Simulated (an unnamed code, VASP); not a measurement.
## PtSO: VASP beside the unnamed code

Contents of INCAR:

```
  ALGO = Normal
  EDIFF = 1E-7
  EDIFFG = -0.001
  ENCUT = 600
  GGA = PE
  GGA_COMPAT = F
  IBRION = 2
  ISIF = 3
  ISMEAR = 0
  LASPH = T
  LCHARG = F
  LREAL = F
  LWAVE = F
  NELM = 120
  NELMIN = 4
  NSW = 80
  PREC = Accurate
  SIGMA = 0.01
```

File KPOINTS:

```
k-points
0
Gamma
  9 9 6
```

The input POSCAR:

```
PtSO
1.0
    3.3772675703      0.0000000000      0.0000000000
   -1.6886337851      2.9247995113      0.0000000000
    0.0000000000      0.0000000000      4.8740203307
Pt S O
1 1 1
Direct
    0.3333333333      0.6666666667     -0.0140292139
    0.6666666667      0.3333333333      0.2318159692
    0.0000000000      0.0000000000      0.7822132447
```

Input for the unnamed code:

```yaml
crystal:
  lattice:
    - [3.3772675703, 0.0, 0.0]
    - [-1.6886337851, 2.9247995113, 0.0]
    - [0.0, 0.0, 4.8740203307]
  atoms:
    - { symbol: Pt, position: [0.3333333333, 0.6666666667, -0.0140292139] }
    - { symbol: S, position: [0.6666666667, 0.3333333333, 0.2318159692] }
    - { symbol: O, position: [0.0, 0.0, 0.7822132447] }
basis:
  ecutwfc: 420
kpoints:
  mp_grid: { grid: [9, 9, 6] }
hamiltonian:
  xc: pbe
scf:
  occupations: { method: fixed }
output:
  forces: true
  stress: true
  eigenvalues: true
relax:
  adjacent_minimum: "off"
  f_tol: 0.001
  max_steps: 60
  cell: { stress_tol: 0.01 }
```

Alike in both runs: task relaxation of cell and atoms; functional PBE; k mesh 9 × 9 × 6; no spin polarisation.

|  | VASP | unnamed code |
| --- | --- | --- |
| version | VASP 6.6.1 | unnamed code |
| potentials or method | VASP PAW PBE potentials, release 64 (Pt_sv_GW, S, O), cutoff 600 eV | scalar-relativistic, plane waves, PAW |
| occupations | gaussian, width 0.01 eV | fixed |
| valence electrons in the cell | 30 | 30 |

|  | VASP | unnamed code | unnamed code less VASP |
| --- | --- | --- | --- |
| gap on the k mesh at the Fermi level, each at its own relaxed structure (eV) | 0.88 | 0.94 | +0.064 |
| relaxed volume (Å³/atom) | 15.62 | 16.08 | +0.456 |
| relaxed cell length with the largest relative difference (Å) | 4.754 | 4.883 | +0.1296 |

Spin-orbit coupling is off throughout.
